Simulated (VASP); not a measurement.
# W (Im-3m) in VASP: a series of runs

The runs below take W through single point, with PBE.

Program: VASP 6.6.1. These are calculated values, not measurements. Logs are shortened: lines on timing, memory, paths and dates and some standing lists are left out, and cuts for length are marked.

## (1) The cell of the first run

Symmetry: Im-3m, No. 229, cubic system. Conventional cell: a = 3.184 Å, b = 3.184 Å, c = 3.184 Å, α = 90.00°, β = 90.00°, γ = 90.00°. W (site symmetry m-3m) has 14 W at 2.76 to 3.18 Å within 3.6 Å.

## (2) Single point, PBE

INCAR

```
SYSTEM = W
ALGO     = Normal         ! electronic algorithm
EDIFF    = 1E-6           ! SCF threshold, eV
ENCUT    = 500            ! plane-wave cutoff, eV
GGA      = PE             ! functional
GGA_COMPAT= .False.      
ISIF     = 2              ! what is computed and relaxed
ISMEAR   = 1              ! smearing method
LASPH    = .True.         ! aspherical terms in the spheres
LCHARG   = .False.        ! write CHGCAR
LREAL    = .False.        ! projectors in reciprocal space
LWAVE    = .False.        ! write WAVECAR
NBANDS   = 13             ! bands
NELM     = 120            ! most SCF steps
PREC     = Accurate       ! precision mode
SIGMA    = 0.2            ! smearing width, eV
```

KPOINTS

```
k-points
0
Gamma
  18 18 18
  0 0 0
```

POSCAR

```
W
1.0
   -1.5917776721      1.5917776721      1.5917776721
    1.5917776721     -1.5917776721      1.5917776721
    1.5917776721      1.5917776721     -1.5917776721
W
1
Direct
    0.0000000000      0.0000000000      0.0000000000
```

Potentials or basis: VASP PAW PBE potentials, release 64 (W_sv).

Launch:

```sh
$ cat potpaw_PBE.64/W_sv/POTCAR > POTCAR
$ mpirun -np 1 vasp_std > vasp.out
```

OUTCAR:

```text
SYSTEM = W
   EDIFF = 1E-6
   ENCUT = 500
   GGA = PE
   ISIF = 2
   ISMEAR = 1
   LASPH = .True.
   LREAL = .False.
   NELM = 120
   PREC = Accurate

 ion  position               nearest neighbor table
   1  0.000  0.000  0.000-

  LATTYP: Found a body centered cubic cell.
 ALAT       =     3.1835553442

  Lattice vectors:

 A1 = (  -1.5917776721,   1.5917776721,   1.5917776721)
 A2 = (   1.5917776721,  -1.5917776721,   1.5917776721)
 A3 = (   1.5917776721,   1.5917776721,  -1.5917776721)

Analysis of symmetry for initial positions (statically):
=====================================================================
 Subroutine PRICEL returns:
 Original cell was already a primitive cell.

 Routine SETGRP: Setting up the symmetry group for a
 body centered cubic supercell.

 Subroutine GETGRP returns: Found 48 space group operations
 (whereof 48 operations were pure point group operations)
 out of a pool of 48 trial point group operations.

The static configuration has the point symmetry O_h .

Analysis of symmetry for dynamics (positions and initial velocities):
=====================================================================
 Subroutine PRICEL returns:
 Original cell was already a primitive cell.

 Routine SETGRP: Setting up the symmetry group for a
 body centered cubic supercell.

 Subroutine GETGRP returns: Found 48 space group operations
 (whereof 48 operations were pure point group operations)
 out of a pool of 48 trial point group operations.

The dynamic configuration has the point symmetry O_h .

 Subroutine INISYM returns: Found 48 space group operations
 (whereof 48 operations are pure point group operations),
 and found     1 'primitive' translations

----------------------------------------------------------------------------------------

                                     Primitive cell

  volume of cell :      16.1327

  direct lattice vectors                    reciprocal lattice vectors
    -1.591777672  1.591777672  1.591777672     0.000000000  0.314114219  0.314114219
     1.591777672 -1.591777672  1.591777672     0.314114219  0.000000000  0.314114219
     1.591777672  1.591777672 -1.591777672     0.314114219  0.314114219  0.000000000

  length of vectors
     2.757039802  2.757039802  2.757039802     0.444224588  0.444224588  0.444224588

  position of ions in fractional coordinates (direct lattice)
     0.000000000  0.000000000  0.000000000

  ion indices of the primitive-cell ions
   primitive index   ion index
                 1           1

----------------------------------------------------------------------------------------

 KPOINTS: k-points

Automatic generation of k-mesh.
 Grid dimensions read from file:
 generate k-points for:   18   18   18

 Generating k-lattice:

  Cartesian coordinates                     Fractional coordinates (reciprocal lattice)
     0.000000000  0.017450790  0.017450790     0.055555556  0.000000000  0.000000000
     0.017450790  0.000000000  0.017450790     0.000000000  0.055555556  0.000000000
     0.017450790  0.017450790  0.000000000     0.000000000  0.000000000  0.055555556

  Length of vectors
     0.024679144  0.024679144  0.024679144

  Shift w.r.t. Gamma in fractional coordinates (k-lattice)
     0.000000000  0.000000000  0.000000000

 Subroutine IBZKPT returns following result:
 ===========================================

 Found    195 irreducible k-points:

 Following reciprocal coordinates:
            Coordinates               Weight
  0.000000  0.000000  0.000000      1.000000
  0.055556  0.000000  0.000000     12.000000
  0.111111  0.000000  0.000000     12.000000
  0.166667  0.000000  0.000000     12.000000
  0.222222  0.000000  0.000000     12.000000
  0.277778  0.000000  0.000000     12.000000
[... 16 lines left out ...]
  0.333333  0.111111  0.000000     48.000000
  0.388889  0.111111 -0.000000     48.000000
 [... further k-points ...]
   k-points           NKPTS =    195   k-points in BZ     NKDIM =    195   number of bands    NBANDS=     13
   number of dos      NEDOS =    301   number of ions     NIONS =      1
   total plane-waves  NPLWV =   8000
   dimension x,y,z NGX =    20 NGY =   20 NGZ =   20
   dimension x,y,z NGXF=    40 NGYF=   40 NGZF=   40
   ions per type =               1
   NGX,Y,Z   is equivalent  to a cutoff of  12.06, 12.06, 12.06 a.u.
   NGXF,Y,Z  is equivalent  to a cutoff of  24.12, 24.12, 24.12 a.u.
 SYSTEM =  W
   PREC   = accura    normal or accurate (medium, high low for compatibility)
   ISTART =      0    job   : 0-new  1-cont  2-samecut
   ICHARG =      2    charge: 1-file 2-atom 10-const
   ISPIN  =      1    spin polarized calculation?
   LNONCOLLINEAR =      F non collinear calculations
   LSORBIT =      F    spin-orbit coupling
   LASPH  =      T    aspherical Exc in radial PAW
   ENCUT  =  500.0 eV  36.75 Ry    6.06 a.u.   5.03  5.03  5.03*2*pi/ulx,y,z
   NELM   =    120;   NELMIN=  2; NELMDL= -5     # of ELM steps
   EDIFF  = 0.1E-05   stopping-criterion for ELM
   LREAL  =      F    real-space projection
   EDIFFG = 0.1E-04   stopping-criterion for IOM
   NSW    =      0    number of steps for IOM
   IBRION =     -1    ionic relax: 0-MD 1-quasi-New 2-CG
   NFREE  =      0    steps in history (QN), initial steepest desc. (CG)
   ISIF   =      2    stress and relaxation
   ISYM   =      2    0-nonsym 1-usesym 2-fastsym
   POTIM  = 0.5000    time-step for ionic-motion
   TEBEG  =    0.0;   TEEND  =   0.0 temperature during run
   PSTRESS=    0.0 pullay stress
   NELECT =      14.0000    total number of electrons
   NUPDOWN=      -1.0000    fix difference up-down
   EMIN   =  10.00;   EMAX   =-10.00  energy-range for DOS
   EFERMI =   0.00;   METHOD = LEGACY
   ISMEAR =     1;   SIGMA  =   0.20  broadening in eV -4-tet -1-fermi 0-gaus
   EFERMI_NEDOS =   21; number of points for ismear=-14 and -15
   IALGO  =     38    algorithm
   IMIX   =      4    mixing-type and parameters
     AMIX     =   0.40;   BMIX     =  1.00
     AMIX_MAG =   1.60;   BMIX_MAG =  1.00
  volume/ion in A,a.u.               =      16.13       108.87
  Fermi-wavevector in a.u.,A,eV,Ry     =   1.561523  2.950851 33.175829  2.438355
  Thomas-Fermi vector in A             =   2.664576
   LORBIT       =      0    0 simple, 1 ext, 2 COOP (PROOUT), +10 PAW based schemes
   GGA     = PE    functional components
   LHFCALC =     F    Hartree Fock is set to
   AEXX    =    0.0000 exact exchange contribution
   IVDW    =     0    specifies the selected vdW correction
   LEPSILON=     F    determine dielectric tensor
   LRPA    =     F    only Hartree local field effects (RPA)
 non-spin polarized calculation
 Methfessel and Paxton  Order N= 1 SIGMA  =   0.20
  energy-cutoff  :      500.00
  volume of cell :       16.13
 maximum number of plane-waves:       420
   NGX =  9   NGY =  9   NGZ =  9

 number of electron      14.0000000 magnetization

 Free energy of the ion-electron system (eV)
  ---------------------------------------------------
  ext. energy  EPLUGINS =         0.00000000
  ---------------------------------------------------
  free energy    TOTEN  =       -12.94997924 eV

  energy without entropy =      -12.94826191  energy(sigma->0) =      -12.94940679

 E-fermi :  11.1902     XC(G=0): -13.5409

 val. band max:       11.1853932952   @ k =  -0.2778   0.3333   0.2222
 cond. band min:      11.2016570463   @ k =   0.5000   0.5000   0.2222
 fundamental gap:      0.0162637511
 Fermi energy:        11.1901909127

 k-point     1 :       0.0000    0.0000    0.0000
  band No.  band energies     occupation
      1     -63.0110      2.00000
      2     -26.5987      2.00000
      3     -26.5987      2.00000
      4     -26.5987      2.00000
      5       1.6510      2.00000
      6       9.9935      2.00000
      7       9.9935      2.00000
      8       9.9935      2.00000
      9      13.4129     -0.00000
     10      13.4129     -0.00000
     11      25.6673      0.00000
     12      25.6673      0.00000
     13      25.6673      0.00000

 k-point     2 :       0.0556    0.0000    0.0000
  band No.  band energies     occupation
      1     -63.0074      2.00000
      2     -26.6383      2.00000
      3     -26.6111      2.00000
      4     -26.5989      2.00000
      5       1.7978      2.00000
      6       9.9041      2.00000
      7       9.9737      2.00000
      8      10.1344      2.00000
      9      13.2692     -0.00000
     10      13.4137     -0.00000
     11      25.7926      0.00000
     12      25.9171      0.00000
     13      26.0254      0.00000

 k-point     3 :       0.1111    0.0000    0.0000
  band No.  band energies     occupation
      1     -62.9967      2.00000
      2     -26.7511      2.00000
      3     -26.6466      2.00000
      4     -26.5994      2.00000
      5       2.2222      2.00000
      6       9.6574      2.00000
      7       9.8877      2.00000
      8      10.5531      2.00006
      9      12.9607     -0.00000
     10      13.4234     -0.00000
     11      26.1058      0.00000
     12      26.6441      0.00000
     13      26.9375      0.00000

 k-point     4 :       0.1667    0.0000    0.0000
  band No.  band energies     occupation
      1     -62.9803      2.00000
      2     -26.9207      2.00000
      3     -26.7006      2.00000
      4     -26.6002      2.00000
      5       2.8728      2.00000
      6       9.3051      2.00000
      7       9.6928      2.00000
      8      11.2351      0.63029
      9      12.7323     -0.00000
     10      13.4590     -0.00000
     11      26.3749      0.00000
     12      27.7906      0.00000
     13      27.9004      0.00000

 k-point     5 :       0.2222    0.0000    0.0000
  band No.  band energies     occupation
      1     -62.9601      2.00000
      2     -27.1237      2.00000
      3     -26.7661      2.00000
      4     -26.6012      2.00000
      5       3.6492      2.00000
      6       8.9084      2.00000
      7       9.4487      2.00000
      8      12.1553     -0.00000
      9      12.7257     -0.00000
     10      13.5384     -0.00000
     11      26.1863      0.00000
     12      27.9689      0.00000
     13      29.2847      0.00000
[... 257 lines left out ...]
 k-point    22 :       0.2778    0.1111    0.0000
  band No.  band energies     occupation
      1     -62.9128      2.00000
      2     -27.5254      2.00000
      3     -26.9231      2.00000
      4     -26.6551      2.00000
      5       5.2665      2.00000
      6       8.2216      2.00000
      7       9.2302      2.00000
      8      12.8233     -0.00000
      9      14.1143     -0.00000
     10      15.1792     -0.00000
     11      24.2608      0.00000
     12      25.6887      0.00000
     13      30.0279      0.00000

 k-point    23 :       0.3333    0.1111    0.0000
  band No.  band energies     occupation
      1     -62.8972      2.00000
      2     -27.6553      2.00000
      3     -26.9863      2.00000
      4     -26.6573      2.00000
      5       5.4488      2.00000
      6       7.9950      2.00000
      7       9.8652      2.00000
      8      13.0975     -0.00000
      9      14.2518     -0.00000
     10      16.4471      0.00000
     11      22.9970      0.00000
     12      24.4165      0.00000
     13      28.7518      0.00000

 k-point    24 :       0.3889    0.1111   -0.0000
  band No.  band energies     occupation
      1     -62.8870      2.00000
      2     -27.7388      2.00000
      3     -27.0276      2.00000
      4     -26.6587      2.00000
      5       5.4562      2.00000
      6       7.8560      2.00000
      7      10.5773      2.00013
      8      13.1789     -0.00000
      9      14.4734     -0.00000
     10      17.4669      0.00000
     11      21.8669      0.00000
     12      23.6676      0.00000
     13      27.7499      0.00000

 [... further k-points ...]

------------------------ aborting loop because EDIFF is reached ----------------------------------------

  FORCE on cell =-STRESS in cart. coord.  units (eV):
  Direction    XX          YY          ZZ          XY          YZ          ZX
  --------------------------------------------------------------------------------------
  -------------------------------------------------------------------------------------
  Total        0.0483052      0.0483052      0.0483052      0.0000000      0.0000000      0.0000000
  in kB        4.7973045      4.7973045      4.7973045      0.0000000      0.0000000      0.0000000
  external PRESSURE =       4.7973045 kB  Pullay stress =       0.0000000 kB

 VOLUME and BASIS-vectors are now :
 -----------------------------------------------------------------------------
  energy-cutoff  :      500.00
  volume of cell :       16.13
      direct lattice vectors                 reciprocal lattice vectors
    -1.591777672  1.591777672  1.591777672     0.000000000  0.314114219  0.314114219
     1.591777672 -1.591777672  1.591777672     0.314114219  0.000000000  0.314114219
     1.591777672  1.591777672 -1.591777672     0.314114219  0.314114219  0.000000000

 POSITION                                       TOTAL-FORCE (eV/Angst)
 -----------------------------------------------------------------------------------
      0.00000      0.00000      0.00000        -0.000000     -0.000000      0.000000
 -----------------------------------------------------------------------------------
    total drift:                                0.000000     -0.000000      0.000000

  FREE ENERGIE OF THE ION-ELECTRON SYSTEM (eV)
  ---------------------------------------------------
  free  energy   TOTEN  =       -12.9499792367 eV

  energy  without entropy=      -12.9482619077  energy(sigma->0) =      -12.94940679
```

It took 20 s on 1 thread of Intel Xeon (Emerald Rapids), shared host; peak memory 0.15 GiB.

What came out:

| Quantity | Value |
| --- | --- |
| Free energy | -12.9500 eV |
| Pressure | 0.5 GPa |
| Band gap on the k mesh | zero (bands 7 and 8 overlap by 6.24 eV) |

Caveat: spin-orbit coupling is left out, which moves the levels of the heavy elements.

## (3) Single point, PBE (17.58 Å³/atom)

This run uses another cell than the first one, of 17.58 Å³/atom.

INCAR

```
SYSTEM = W
ALGO = Normal
EDIFF = 1E-6
ENCUT = 500
GGA = PE
GGA_COMPAT = .FALSE.
ISIF = 2
ISMEAR = 1
LASPH = .TRUE.
LCHARG = .FALSE.
LREAL = .FALSE.
LWAVE = .FALSE.
NBANDS = 13
NELM = 120
PREC = Accurate
SIGMA = 0.2
```

KPOINTS

```
k-points
0
G
  18 18 18
  0 0 0
```

POSCAR

```
W
1.0
   -1.6381659997      1.6381659997      1.6381659997
    1.6381659997     -1.6381659997      1.6381659997
    1.6381659997      1.6381659997     -1.6381659997
W
1
Direct
    0.0000000000      0.0000000000      0.0000000000
```

Potentials or basis: VASP PAW PBE potentials, release 64 (W_sv).

Launch:

```sh
$ cat potpaw_PBE.64/W_sv/POTCAR > POTCAR
$ mpirun -np 1 vasp_std > vasp.out
```

Run time: 18 s. Hardware: 1 thread of Intel Xeon (Emerald Rapids), shared host; peak memory 0.17 GiB.

The run converged. Its results:

```yaml
Free_energy: -12.8478 eV
Pressure: -21.5 GPa
Band_gap_on_the_k_mesh: zero (bands 7 and 8 overlap by 5.52 eV)
```

Levels at points of the mesh, in eV from the Fermi level:
```tsv
k point	band 5	band 6	band 7	band 8	band 9	band 10
(0.00, 0.00, 0.00)	-9.04	-1.06	-1.06	-1.06	2.02	2.02
(0.50, 0.00, 0.00)	-5.62	-3.09	0.39	1.87	2.72	5.28
(0.50, 0.50, 0.50)	-5.04	-5.04	4.46	4.46	4.46	7.48
```

Caveat: the cell stands under tension; spin-orbit coupling is left out, which moves the levels of the heavy elements.
